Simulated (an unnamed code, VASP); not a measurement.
# One calculation of Sc3BN2, two programs

```
Sc B N
1.0
     4.84700    0.00000    0.00000
     0.00000    4.84700    0.00000
     0.00000    0.00000    4.27435
Sc B N
3 1 2
Direct
  0.50000 0.00000 0.50000
  0.00000 0.50000 0.50000
  0.00000 0.00000 0.00000
  0.00000 0.00000 0.50000
  0.50000 0.00000 0.00000
  0.00000 0.50000 0.00000
```

Alike in both runs: functional PBE; k mesh 8 × 8 × 10; occupations gaussian, width 0.1 eV; no spin polarisation.

The unnamed code relaxed the structure, and its values are those at the end. VASP's run is a single point on that final structure, the one shown.

```csv
,VASP,unnamed code
version,VASP 6.6.1,unnamed code
potentials or method,"VASP PAW PBE potentials, release 64 (Sc_sv, B, N)","scalar-relativistic, plane waves, PAW"
plane-wave cutoff (eV),520,420
valence electrons in the cell,46,46
```

|  | VASP | unnamed code | unnamed code less VASP |
| --- | --- | --- | --- |
| gap on the k mesh at the Fermi level (eV) | none | none | - |
| pressure (GPa) | 0.4 | 0.0 | -0.37 |

A gap of «none» marks a metal or a gap that the smearing closes. The functional is the same, so the differences come from potentials, cutoffs and numerics.

How long it took:

|  | unnamed code | VASP |
| --- | --- | --- |
| wall time | 160 s | not given |
| run on | 1 thread | 1 core |
| processor | AMD EPYC (Zen 3) | Intel Xeon Platinum 8375C (Ice Lake) |
| launch command | `dft run input.yaml --threads 1 --pin off --max-ram 2560MiB --backend cpu --events-out ev --progress --plain --runs-dir out` | `mpirun -np 1 vasp_std > vasp.out` |

Each run was timed once on a host shared with other jobs, which can slow it. The unnamed code's time covers its whole relaxation, of 4 steps. The unnamed code was a development build. These times show the scale of the cost.
